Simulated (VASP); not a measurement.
# Sn8O15 (a cell with a defect) in VASP: a series of runs

Runs on Sn8O15 (a cell with a defect). Level: PBE. Tasks: single point.

Program: VASP 6.6.1. These are calculated values, not measurements. Logs are shortened: lines on timing, memory, paths and dates and some standing lists are left out, and cuts for length are marked.

### 1 The cell of the first run

The cell holds a defect, 23 atoms: a = 6.827 Å, b = 6.827 Å, c = 6.476 Å, α = 90.00°, β = 90.00°, γ = 90.00°.

### 2 Single point, PBE

Input file INCAR:

```
SYSTEM = Sn8O15
PREC = Accurate ; ENCUT = 520
EDIFF = 1E-6 ; ISMEAR = -1
SIGMA = 0.01 ; LREAL = .FALSE.
LASPH = .TRUE. ; NELM = 120
ALGO = Normal ; ISIF = 2
LWAVE = .FALSE. ; LCHARG = .FALSE.
GGA = PE ; NBANDS = 118
NELECT = 200.0 ; GGA_COMPAT = .FALSE.
```

Input file KPOINTS:

```
Automatic mesh
0
G
  1 1 1
  0 0 0
```

Input file POSCAR:

```
Sn8O15
1.0
    4.8274600300      4.8274600300      0.0000000000
   -4.8274600300      4.8274600300      0.0000000000
    0.0000000000      0.0000000000      6.4759066800
Sn O
8 15
Direct
   -0.0005497715      0.4921561205      0.2271187762
    0.4944961709      0.0008069461      0.2511706978
   -0.0038550293      0.0025286589      0.0007087811
    0.4990557115      0.4977838211      0.0006950378
   -0.0005232565      0.4921679279      0.7743042400
    0.4945733336      0.0008360504      0.7502032132
   -0.0058617782     -0.0142539761      0.5006841760
    0.5365942926      0.5037215192      0.5005867379
   -0.0311418425      0.8025354899      0.2391285231
    0.4674091522      0.3132334583      0.2628847332
    0.0251697579      0.1933449462      0.2556553208
    0.5258880414      0.6910645514      0.2537127357
    0.3032865090     -0.0216792059      0.0006474769
    0.7973708692      0.4612852279      0.0007182006
    0.1977820622      0.5223597884      0.0007503196
    0.6881327819      0.0345712857      0.0007214434
   -0.0311032094      0.8025177787      0.7622957284
    0.4674861078      0.3133257429      0.7384105788
    0.0252971540      0.1933432891      0.7457690851
    0.5257613702      0.6909859386      0.7475479866
    0.3004616281     -0.0476835641      0.5007322002
    0.9005910920      0.5410125581      0.5006946765
    0.6901956680      0.0340338395      0.5006560718
```

Potentials or basis: VASP PAW PBE potentials, release 64 (Sn_d, O).

Launch:

```
$ cat potpaw_PBE.64/Sn_d/POTCAR potpaw_PBE.64/O/POTCAR > POTCAR
$ mpirun -np 1 vasp_gam > vasp.out
```

OUTCAR:

```text
SYSTEM = Sn8O15
   PREC = Accurate
   ENCUT = 520
   EDIFF = 1E-6
   ISMEAR = -1
   LREAL = .FALSE.
   LASPH = .TRUE.
   NELM = 120
   ISIF = 2
   GGA = PE
   NELECT = 200.0

 ion  position               nearest neighbor table
   1  0.999  0.492  0.227-  22 1.92  15 2.01  14 2.02  11 2.06   9 2.13   5 2.93   5 3.54   8 3.62
                             3 3.65   4 3.71   4 3.72
   2  0.494  0.001  0.251-  13 2.09  16 2.11  23 2.11  21 2.12  12 2.13  10 2.14   6 3.23   6 3.24

   3  0.996  0.003  0.001-   9 2.07  17 2.07  13 2.10  11 2.11  19 2.11  16 2.11   7 3.24   7 3.24
                             1 3.65   5 3.65
   4  0.499  0.498  0.001-  14 2.05  15 2.06  12 2.11  20 2.11  10 2.13  18 2.13   8 3.25   8 3.25
                             5 3.71   1 3.71   1 3.72   5 3.72
   5  0.999  0.492  0.774-  22 1.93  15 2.01  14 2.02  19 2.06  17 2.13   1 2.93   1 3.54   8 3.62
                             3 3.65   4 3.71   4 3.72
   6  0.495  0.001  0.750-  13 2.09  16 2.11  23 2.11  21 2.12  20 2.13  18 2.14   2 3.23   2 3.24

   7  0.994  0.986  0.501-  23 2.10  21 2.10   9 2.11  17 2.11  11 2.14  19 2.14   3 3.24   3 3.24

   8  0.537  0.504  0.501-  12 2.05  20 2.05  10 2.07  18 2.07  22 2.50   4 3.25   4 3.25   1 3.62
                             5 3.62
   9  0.969  0.803  0.239-   3 2.07   7 2.11   1 2.13
  10  0.467  0.313  0.263-   8 2.07   4 2.13   2 2.14
  11  0.025  0.193  0.256-   1 2.06   3 2.11   7 2.14
  12  0.526  0.691  0.254-   8 2.05   4 2.11   2 2.13
  13  0.303  0.978  0.001-   6 2.09   2 2.09   3 2.10
  14  0.797  0.461  0.001-   1 2.02   5 2.02   4 2.05
  15  0.198  0.522  0.001-   1 2.01   5 2.01   4 2.06
  16  0.688  0.035  0.001-   6 2.11   2 2.11   3 2.11
  17  0.969  0.803  0.762-   3 2.07   7 2.11   5 2.13
  18  0.467  0.313  0.738-   8 2.07   4 2.13   6 2.14
  19  0.025  0.193  0.746-   5 2.06   3 2.11   7 2.14
  20  0.526  0.691  0.748-   8 2.05   4 2.11   6 2.13
  21  0.300  0.952  0.501-   7 2.10   6 2.12   2 2.12
  22  0.901  0.541  0.501-   1 1.92   5 1.93   8 2.50
  23  0.690  0.034  0.501-   7 2.10   6 2.11   2 2.11

  LATTYP: Found a simple tetragonal cell.
 ALAT       =     6.8270594462
 C/A-ratio  =     0.9485645659

  Lattice vectors:

 A1 = (   4.8274600300,   4.8274600300,   0.0000000000)
 A2 = (  -4.8274600300,   4.8274600300,   0.0000000000)
 A3 = (   0.0000000000,   0.0000000000,   6.4759066800)

Analysis of symmetry for initial positions (statically):
=====================================================================
 Subroutine PRICEL returns:
 Original cell was already a primitive cell.

 Routine SETGRP: Setting up the symmetry group for a
 simple tetragonal supercell.

 Subroutine GETGRP returns: Found  1 space group operations
 (whereof  1 operations were pure point group operations)
 out of a pool of 16 trial point group operations.

The static configuration has the point symmetry C_1 .

Analysis of symmetry for dynamics (positions and initial velocities):
=====================================================================
 Subroutine PRICEL returns:
 Original cell was already a primitive cell.

 Routine SETGRP: Setting up the symmetry group for a
 simple tetragonal supercell.

 Subroutine GETGRP returns: Found  1 space group operations
 (whereof  1 operations were pure point group operations)
 out of a pool of 16 trial point group operations.

The dynamic configuration has the point symmetry C_1 .

 Subroutine INISYM returns: Found  1 space group operations
 (whereof  1 operations are pure point group operations),
 and found     1 'primitive' translations

----------------------------------------------------------------------------------------

                                     Primitive cell

  volume of cell :     301.8339

  direct lattice vectors                    reciprocal lattice vectors
     4.827460030  4.827460030  0.000000000     0.103574136  0.103574136  0.000000000
    -4.827460030  4.827460030  0.000000000    -0.103574136  0.103574136  0.000000000
     0.000000000  0.000000000  6.475906680     0.000000000  0.000000000  0.154418532

  length of vectors
     6.827059446  6.827059446  6.475906680     0.146475947  0.146475947  0.154418532

  position of ions in fractional coordinates (direct lattice)
     0.999450229  0.492156120  0.227118776
     0.494496171  0.000806946  0.251170698
     0.996144971  0.002528659  0.000708781
     0.499055711  0.497783821  0.000695038
     0.999476743  0.492167928  0.774304240
     0.494573334  0.000836050  0.750203213
[... 15 lines left out ...]
     0.900591092  0.541012558  0.500694676
     0.690195668  0.034033839  0.500656072

  ion indices of the primitive-cell ions
   primitive index   ion index
                 1           1
                 2           2
                 3           3
                 4           4
                 5           5
                 6           6
[... 15 lines left out ...]
                22          22
                23          23

----------------------------------------------------------------------------------------

 KPOINTS: Automatic mesh

Automatic generation of k-mesh.
 Grid dimensions read from file:
 generate k-points for:    1    1    1

 Generating k-lattice:

  Cartesian coordinates                     Fractional coordinates (reciprocal lattice)
     0.103574136  0.103574136  0.000000000     1.000000000  0.000000000  0.000000000
    -0.103574136  0.103574136  0.000000000     0.000000000  1.000000000  0.000000000
     0.000000000  0.000000000  0.154418532     0.000000000  0.000000000  1.000000000

  Length of vectors
     0.146475947  0.146475947  0.154418532

  Shift w.r.t. Gamma in fractional coordinates (k-lattice)
     0.000000000  0.000000000  0.000000000

 Subroutine IBZKPT returns following result:
 ===========================================

 Found      1 irreducible k-points:

 Following reciprocal coordinates:
            Coordinates               Weight
  0.000000  0.000000  0.000000      1.000000
   k-points           NKPTS =      1   k-points in BZ     NKDIM =      1   number of bands    NBANDS=    118
   number of dos      NEDOS =    301   number of ions     NIONS =     23
   total plane-waves  NPLWV = 139968
   dimension x,y,z NGX =    54 NGY =   54 NGZ =   48
   dimension x,y,z NGXF=   108 NGYF=  108 NGZF=   96
   ions per type =               8  15
   NGX,Y,Z   is equivalent  to a cutoff of  13.15, 13.15, 12.32 a.u.
   NGXF,Y,Z  is equivalent  to a cutoff of  26.30, 26.30, 24.64 a.u.
 SYSTEM =  Sn8O15
   PREC   = accura    normal or accurate (medium, high low for compatibility)
   ISTART =      0    job   : 0-new  1-cont  2-samecut
   ICHARG =      2    charge: 1-file 2-atom 10-const
   ISPIN  =      1    spin polarized calculation?
   LNONCOLLINEAR =      F non collinear calculations
   LSORBIT =      F    spin-orbit coupling
   LASPH  =      T    aspherical Exc in radial PAW
   ENCUT  =  520.0 eV  38.22 Ry    6.18 a.u.  12.69 12.69 12.04*2*pi/ulx,y,z
   NELM   =    120;   NELMIN=  2; NELMDL= -5     # of ELM steps
   EDIFF  = 0.1E-05   stopping-criterion for ELM
   LREAL  =      F    real-space projection
   EDIFFG = 0.1E-04   stopping-criterion for IOM
   NSW    =      0    number of steps for IOM
   IBRION =     -1    ionic relax: 0-MD 1-quasi-New 2-CG
   NFREE  =      0    steps in history (QN), initial steepest desc. (CG)
   ISIF   =      2    stress and relaxation
   ISYM   =      2    0-nonsym 1-usesym 2-fastsym
   POTIM  = 0.5000    time-step for ionic-motion
   TEBEG  =    0.0;   TEEND  =   0.0 temperature during run
   PSTRESS=    0.0 pullay stress
   NELECT =     200.0000    total number of electrons
   NUPDOWN=      -1.0000    fix difference up-down
   EMIN   =  10.00;   EMAX   =-10.00  energy-range for DOS
   EFERMI =   0.00;   METHOD = LEGACY
   ISMEAR =    -1;   SIGMA  =   0.01  broadening in eV -4-tet -1-fermi 0-gaus
   EFERMI_NEDOS =   21; number of points for ismear=-14 and -15
   IALGO  =     38    algorithm
   IMIX   =      4    mixing-type and parameters
     AMIX     =   0.40;   BMIX     =  1.00
     AMIX_MAG =   1.60;   BMIX_MAG =  1.00
  volume/ion in A,a.u.               =      13.12        88.56
  Fermi-wavevector in a.u.,A,eV,Ry     =   1.427235  2.697083 27.715067  2.037000
  Thomas-Fermi vector in A             =   2.547426
   LORBIT       =      0    0 simple, 1 ext, 2 COOP (PROOUT), +10 PAW based schemes
   GGA     = PE    functional components
   LHFCALC =     F    Hartree Fock is set to
   AEXX    =    0.0000 exact exchange contribution
   IVDW    =     0    specifies the selected vdW correction
   LEPSILON=     F    determine dielectric tensor
   LRPA    =     F    only Hartree local field effects (RPA)
 non-spin polarized calculation
  energy-cutoff  :      520.00
  volume of cell :      301.83
 maximum number of plane-waves:      4061
 NGX is ok and might be reduce to    50
   NGX = 25   NGY = 25   NGZ = 25

 number of electron     200.0000009 magnetization

 Free energy of the ion-electron system (eV)
  ---------------------------------------------------
  ext. energy  EPLUGINS =         0.00000000
  ---------------------------------------------------
  free energy    TOTEN  =      -150.27734722 eV

  energy without entropy =     -150.27734722  energy(sigma->0) =     -150.27734722

 E-fermi :   5.3761     XC(G=0): -10.6789

 val. band max:        5.1286338373   @ k =   0.0000   0.0000   0.0000
 cond. band min:       5.6349572317   @ k =   0.0000   0.0000   0.0000
 fundamental gap:      0.5063233944
 Fermi energy:         5.3761168539

 k-point     1 :       0.0000    0.0000    0.0000
  band No.  band energies     occupation
      1     -16.2931      2.00000
      2     -15.7886      2.00000
      3     -15.7023      2.00000
      4     -15.6827      2.00000
      5     -15.4374      2.00000
      6     -15.3272      2.00000
[... 104 lines left out ...]
    111      11.9741      0.00000
    112      12.3289      0.00000
 [bands above 112 left out]

------------------------ aborting loop because EDIFF is reached ----------------------------------------

  FORCE on cell =-STRESS in cart. coord.  units (eV):
  Direction    XX          YY          ZZ          XY          YZ          ZX
  --------------------------------------------------------------------------------------
  -------------------------------------------------------------------------------------
  Total      -20.2729963    -22.8285668     -9.2384055      3.2653165     -0.0015656     -0.0014320
  in kB     -107.6119679   -121.1773017    -49.0387793     17.3327676     -0.0083107     -0.0076014
  external PRESSURE =     -92.6093497 kB  Pullay stress =       0.0000000 kB

 VOLUME and BASIS-vectors are now :
 -----------------------------------------------------------------------------
  energy-cutoff  :      520.00
  volume of cell :      301.83
      direct lattice vectors                 reciprocal lattice vectors
     4.827460030  4.827460030  0.000000000     0.103574136  0.103574136  0.000000000
    -4.827460030  4.827460030  0.000000000    -0.103574136  0.103574136  0.000000000
     0.000000000  0.000000000  6.475906680     0.000000000  0.000000000  0.154418532

 POSITION                                       TOTAL-FORCE (eV/Angst)
 -----------------------------------------------------------------------------------
      2.44894      7.20067      1.47080        -0.035685      0.140856      0.092435
      2.38326      2.39106      1.62656         0.005917      0.017693      0.014060
      4.79664      4.82106      0.00459         0.009826      0.061144     -0.001338
      0.00614      4.81220      0.00450         0.066151      0.073349     -0.009472
      2.44901      7.20086      5.01432        -0.036322      0.139555     -0.093845
      2.38350      2.39157      4.85825         0.005969      0.014974     -0.015187
[... 15 lines left out ...]
      1.73585      6.95928      3.24245        -0.924346     -1.773675      0.004156
      3.16760      3.49619      3.24220         0.016585      0.057070      0.002539
 -----------------------------------------------------------------------------------
    total drift:                                0.000732      0.000710     -0.000460

  FREE ENERGIE OF THE ION-ELECTRON SYSTEM (eV)
  ---------------------------------------------------
  free  energy   TOTEN  =      -150.2773472250 eV

  energy  without entropy=     -150.2773472250  energy(sigma->0) =     -150.27734722
```

Wall time 97 s (1 thread of Intel Xeon 8481C, shared host); peak memory 0.33 GiB.

What came out:

| Item | Value |
| --- | --- |
| Free energy | -150.2773 eV |
| Largest force | 2.000 eV/Å |

Forces on the atoms (eV/Å):
```
Sn  -0.036  0.141  0.092
Sn   0.006  0.018  0.014
Sn   0.010  0.061 -0.001
Sn   0.066  0.073 -0.009
Sn  -0.036  0.140 -0.094
Sn   0.006  0.015 -0.015
Sn  -0.094  0.140  0.003
Sn   0.519  0.482  0.011
O    0.147  0.087  0.106
O    0.042  0.011  0.003
O    0.023  0.099 -0.006
O   -0.043  0.030 -0.032
O    0.000 -0.001  0.003
O    0.022  0.068 -0.002
O    0.040  0.074 -0.002
O    0.070  0.055 -0.003
O    0.144  0.087 -0.108
O    0.049  0.004 -0.001
O    0.021  0.097  0.005
O   -0.048  0.038  0.034
O   -0.001  0.000 -0.004
O   -0.924 -1.774  0.004
O    0.017  0.057  0.003
```

Caveat: the k points lie up to 0.97 Å⁻¹ apart, too coarse for converged energies, forces and pressures; the cell carries a net charge on a neutralising background, which shifts energy and pressure; the cell is charged against a uniform background, so pressure and absolute levels hang on convention; spin-orbit coupling is left out, which moves the levels of the heavy elements.

### 3 Single point, PBE

Input file INCAR:

```
  ALGO = Normal
  EDIFF = 1E-6
  ENCUT = 520
  GGA = PE
  GGA_COMPAT = False
  ISIF = 2
  ISMEAR = -1
  LASPH = True
  LCHARG = True
  LELF = True
  LREAL = False
  LVHAR = True
  LWAVE = False
  NBANDS = 118
  NELECT = 200.0
  NELM = 120
  PREC = Accurate
  SIGMA = 0.01
```

Input file KPOINTS:

```
k-points
0
Gamma
  1 1 1
```

Input file POSCAR:

```
Sn8O15
1.0
    4.8274600300      4.8274600300      0.0000000000
   -4.8274600300      4.8274600300      0.0000000000
    0.0000000000      0.0000000000      6.4759066800
Sn O
8 15
Direct
   -0.0131788601      0.4999126106      0.2328146694
    0.4993627926      0.0004451111      0.2513550049
    0.0023076730      0.0009658061      0.0007111359
    0.4888473463      0.5001444063      0.0006899600
   -0.0133766981      0.4998961957      0.7686004562
    0.4993346196      0.0004285569      0.7500262484
   -0.0002436159      0.0037952770      0.5006951900
    0.5336124845      0.4974643888      0.5006398538
   -0.0277034611      0.8029224989      0.2533441116
    0.4666903763      0.3102120212      0.2580975496
    0.0339379809      0.1987042944      0.2510311893
    0.5203196681      0.6908035395      0.2547799518
    0.3072379596     -0.0283563301      0.0006994984
    0.7908289745      0.4724453148      0.0007967190
    0.1858295943      0.5311764641      0.0006527653
    0.6960901450      0.0298380507      0.0006936975
   -0.0277084925      0.8029375755      0.7480917915
    0.4668412960      0.3102254820      0.7432132960
    0.0339058461      0.1987507615      0.7503871195
    0.5206657336      0.6908006226      0.7465745090
    0.3044108319     -0.0386389010      0.5006814427
    0.8390025859      0.4785614144      0.5006638387
    0.6940761202      0.0361797147      0.5006623829
```

Potentials or basis: VASP PAW PBE potentials, release 64 (Sn_d, O).

Launch:

```
$ cat potpaw_PBE.64/Sn_d/POTCAR potpaw_PBE.64/O/POTCAR > POTCAR
$ mpirun -np 1 vasp_gam > vasp.out
```

Wall time 75 s (1 thread of Intel Xeon (Emerald Rapids), shared host); peak memory 0.34 GiB.

Results (log left out):

```yaml
Free_energy: -151.0480 eV
Largest_force: 0.058 eV/Å
```

Forces on the atoms (eV/Å):
```
Sn   0.013  0.006  0.028
Sn  -0.003  0.001 -0.011
Sn  -0.001 -0.002 -0.002
Sn   0.013  0.000 -0.004
Sn   0.013  0.011 -0.024
Sn  -0.001  0.005  0.009
Sn   0.003 -0.001  0.003
Sn  -0.003 -0.020  0.002
O   -0.002  0.003  0.005
O    0.014 -0.021 -0.011
O   -0.002  0.007  0.007
O   -0.023  0.028 -0.008
O   -0.008 -0.013 -0.001
O   -0.028 -0.051 -0.001
O    0.032  0.042 -0.003
O    0.007  0.014  0.000
O   -0.002  0.004 -0.007
O    0.012 -0.023  0.014
O    0.000  0.004 -0.008
O   -0.025  0.025  0.010
O   -0.011 -0.014  0.002
O   -0.011 -0.021 -0.001
O    0.012  0.016  0.002
```

Levels at points of the mesh, in eV from the Fermi level:
```csv
k point,band 96,band 97,band 98,band 99,band 100,band 101,band 102,band 103,band 104,band 105
"(0.00, 0.00, 0.00)",-0.68,-0.62,-0.56,-0.51,-0.30,0.27,3.25,3.62,3.73,4.23
```

Caveat: the k points lie up to 0.97 Å⁻¹ apart, too coarse for converged energies, forces and pressures; the cell carries a net charge on a neutralising background, which shifts energy and pressure; the cell is charged against a uniform background, so pressure and absolute levels hang on convention; spin-orbit coupling is left out, which moves the levels of the heavy elements.
